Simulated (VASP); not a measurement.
# Ge3N4: single point with PBE

Ge3N4:

```xyz
14
Lattice="8.0439 0.0000 0.0000 -4.0220 6.9662 0.0000 0.0000 0.0000 2.9877" Properties=species:S:1:pos:R:3 pbc="T T T"
Ge    5.7176    1.6520    2.2407
Ge    1.4281    5.7776    0.7469
Ge    0.2675    2.8406    0.7469
Ge    3.7544    4.1256    2.2407
Ge    2.5938    1.1886    2.2407
Ge   -1.6957    5.3142    0.7469
N     4.0220    2.3221    2.2407
N     0.0000    4.6442    0.7469
N     1.4613    6.7992    2.2407
N     2.8863    4.6652    0.7469
N     6.6190    2.1341    0.7469
N    -2.5970    4.8322    2.2407
N     2.5606    0.1670    0.7469
N     1.1357    2.3011    2.2407
```

This cell differs from its parent crystal: uniaxial z strain -3.0%.

| Item | Value |
| --- | --- |
| Program | VASP 6.6.1 |
| Task | single point |
| Functional | PBE |
| Potentials or basis | VASP PAW PBE potentials, release 64 (Ge_d, N) |
| Cutoff | 600 eV |
| k mesh | 6 × 6 × 8 |
| Occupations | fermi-dirac, width 0.02 eV |
| Spin | no spin polarisation |
| Dipole correction | no |
| Further INCAR settings | ALGO = Normal; EDIFF = 1e-06; NBANDS = 75 |

```
Pressure               : 12.5 GPa
Largest force          : 0.060 eV/Å
Band gap on the k mesh : 2.39 eV
```

Forces on the atoms (eV/Å):
```
Ge   0.032  0.023  0.000
Ge  -0.004  0.039  0.000
Ge   0.036 -0.016  0.000
Ge  -0.036  0.016  0.000
Ge   0.004 -0.039  0.000
Ge  -0.032 -0.023  0.000
N    0.000  0.000  0.000
N    0.000  0.000  0.000
N   -0.008  0.059  0.000
N   -0.055  0.023  0.000
N    0.048  0.036  0.000
N   -0.048 -0.036  0.000
N    0.008 -0.059  0.000
N    0.055 -0.023  0.000
```

Stress tensor (GPa, compression positive):
```
 8.81  0.00  0.00
 0.00  8.81  0.00
 0.00  0.00 19.88
```

Levels at points of the mesh, in eV from the valence-band top:
```csv
k point,band 58,band 59,band 60,band 61,band 62,band 63,band 64,band 65,band 66,band 67
"(0.00, 0.00, 0.00)",-1.06,-1.06,-0.63,-0.23,0.00,2.39,3.79,3.79,4.31,4.46
"(0.50, 0.00, 0.00)",-1.41,-1.29,-0.70,-0.12,-0.05,3.52,3.83,4.41,4.49,4.59
"(0.00, 0.00, 0.50)",-1.45,-1.39,-1.39,-1.39,-1.39,4.19,4.19,4.19,4.19,6.03
"(0.50, 0.00, 0.50)",-1.68,-1.32,-1.32,-1.08,-1.08,3.78,3.78,4.98,4.98,5.87
```

Wall time 22 min on 1 thread of Oxide Virtual Turin-like Processor, on a shared host, peak memory 0.53 GiB.

Caveat: the cell differs from its parent crystal (uniaxial z strain -3.0%); the stress differs along the axes, from 9 to 20 GPa. A k mesh can miss the band edges.
